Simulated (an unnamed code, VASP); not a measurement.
Two plane-wave programs on Bi

Contents of INCAR:

```
PREC     = Accurate       # precision mode
ENCUT    = 520            # plane-wave cutoff, eV
EDIFF    = 1E-7           # SCF threshold, eV
ISMEAR   = 0              # smearing method
SIGMA    = 0.15           # smearing width, eV
LREAL    = F              # projectors in reciprocal space
LASPH    = T              # aspherical terms in the spheres
NELM     = 80             # most SCF steps
ALGO     = Fast           # electronic algorithm
ISIF     = 2              # what is computed and relaxed
LWAVE    = F              # write WAVECAR
LCHARG   = F              # write CHGCAR
GGA      = PS             # functional
IVDW     = 12             # dispersion correction
NBANDS   = 14             # bands
```

File KPOINTS:

```
Automatic mesh
0
Gamma
  16 16 16
```

Contents of POSCAR:

```
Bi
1.0
   -1.9014553936      1.9014553936      1.9686945963
    1.9014553936     -1.9014553936      1.9686945963
    1.9014553936      1.9014553936     -1.9686945963
Bi
1
Direct
    0.0000000000      0.0000000000      0.0000000000
```

Input for the unnamed code:

```yaml
crystal:
  lattice:
    - [-1.9014553936, 1.9014553936, 1.9686945963]
    - [1.9014553936, -1.9014553936, 1.9686945963]
    - [1.9014553936, 1.9014553936, -1.9686945963]
  atoms:
    - { symbol: Bi, position: [0.0, 0.0, 0.0] }
basis:
  ecutwfc: 420
kpoints:
  mp_grid: { grid: [16, 16, 16] }
hamiltonian:
  xc: pbesol
  pseudopotentials: { kind: paw }
  dispersion: d3bj
scf:
  occupations: { method: gaussian, width: 0.15 }
output:
  forces: true
  stress: true
  eigenvalues: true
```

Change from the starting cell: strain +e along x and -e along y +0.0000, strain +e along z and -e/2 along x and y +0.0233.

Alike in both runs: task single point; functional PBEsol; dispersion D3(BJ); k mesh 16 × 16 × 16; occupations gaussian, width 0.15 eV; no spin polarisation.

|  | VASP | unnamed code |
| --- | --- | --- |
| version | VASP 6.6.1 | unnamed code |
| potentials or method | VASP PAW PBE potentials, release 64 (Bi_d) | scalar-relativistic, plane waves, PAW |
| plane-wave cutoff (eV) | 520 | 420 |
| valence electrons in the cell | 15 | 15 |

```tsv
	VASP	unnamed code	unnamed code less VASP
gap on the k mesh at the Fermi level (eV)	none	none	-
pressure (GPa)	0.0	0.1	+0.06
traceless stress, the component that is largest in VASP (GPa)	-0.43	-0.43	-0.003
```

VASP's potentials were made for PBE, not for PBEsol. A gap of «none» marks a metal or a gap that the smearing closes.

Spin-orbit coupling is off throughout.

How long it took:

|  | unnamed code | VASP |
| --- | --- | --- |
| wall time | 9.8 s | not given |
| run on | 1 thread | 1 core |
| processor | Arm Neoverse N1 | Intel Xeon 8259CL |
| launch command | `dft run input.yaml --threads 1 --pin off --max-ram 2048MiB --backend cpu --events-out ev --progress --plain --runs-dir out` | `mpirun -np 1 vasp_std > vasp.out` |

Each run was timed once on a host shared with other jobs, which can slow it. A run may also have computed things that aren't shown. The unnamed code was a development build.
